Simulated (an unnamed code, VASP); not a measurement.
**LiH: VASP beside the unnamed code**

Contents of INCAR:

```
PREC = Accurate
ENCUT = 750
EDIFF = 1E-6
ISMEAR = 0
SIGMA = 0.1
LREAL = False
LASPH = True
NELM = 120
ALGO = Normal
ISIF = 2
LWAVE = False
LCHARG = True
GGA = PE
LELF = True
LVHAR = True
NBANDS = 9
GGA_COMPAT = False
```

The input KPOINTS:

```
Automatic mesh
0
Gamma
  8 8 8
```

The input POSCAR:

```
LiH
1.0
    0.0000000000      2.0325000000      2.0325000000
    2.0325000000      0.0000000000      2.0325000000
    2.0325000000      2.0325000000      0.0000000000
Li H
1 1
Direct
    0.0000000000      0.0000000000      0.0000000000
    0.5000000000      0.5000000000      0.5000000000
```

Input for the unnamed code:

```yaml
crystal:
  lattice:
    - [0.0, 2.0325, 2.0325]
    - [2.0325, 0.0, 2.0325]
    - [2.0325, 2.0325, 0.0]
  atoms:
    - { symbol: Li, position: [0.0, 0.0, 0.0] }
    - { symbol: H, position: [0.5, 0.5, 0.5] }
basis:
  ecutwfc: 420
kpoints:
  mp_grid: { grid: [8, 8, 8] }
hamiltonian:
  xc: pbe
scf:
  occupations: { method: gaussian, width: 0.1 }
output:
  forces: true
  stress: true
  eigenvalues: true
```

Alike in both runs: task single point; functional PBE; k mesh 8 × 8 × 8; occupations gaussian, width 0.1 eV; no spin polarisation.

|  | VASP | unnamed code |
| --- | --- | --- |
| version | VASP 6.6.1 | unnamed code |
| potentials or method | VASP PAW PBE potentials, release 64 (Li_sv, H) | scalar-relativistic, plane waves, PAW |
| plane-wave cutoff (eV) | 750 | 420 |
| valence electrons in the cell | 4 | 4 |

VASP gave:

| Quantity | Value |
| --- | --- |
| gap on the k mesh at the Fermi level (eV) | 3.01 |
| least direct gap on the mesh (eV) | 3.01 |
| pressure (GPa) | -1.6 |

Q: Which values does the unnamed code return?

A: gap on the k mesh at the Fermi level (eV): 3.02; least direct gap on the mesh (eV): 3.02; pressure (GPa): -1.5.

Cost of the runs:

|  | VASP | unnamed code |
| --- | --- | --- |
| wall time | not given | 0.19 s |
| run on | 1 core | 4 threads |
| processor | AMD EPYC 7R13 (Zen 3) | not recorded |
| launch command | `mpirun -np 1 vasp_std > vasp.out` | `dft run input.yaml --threads 4 --pin off --max-ram 5120MiB --backend cpu --events-out ev --progress --plain --runs-dir out` |

Each time is that of a single run on a host shared with other jobs, which can slow it. A time includes anything else that the run computed. The unnamed code was a development build.
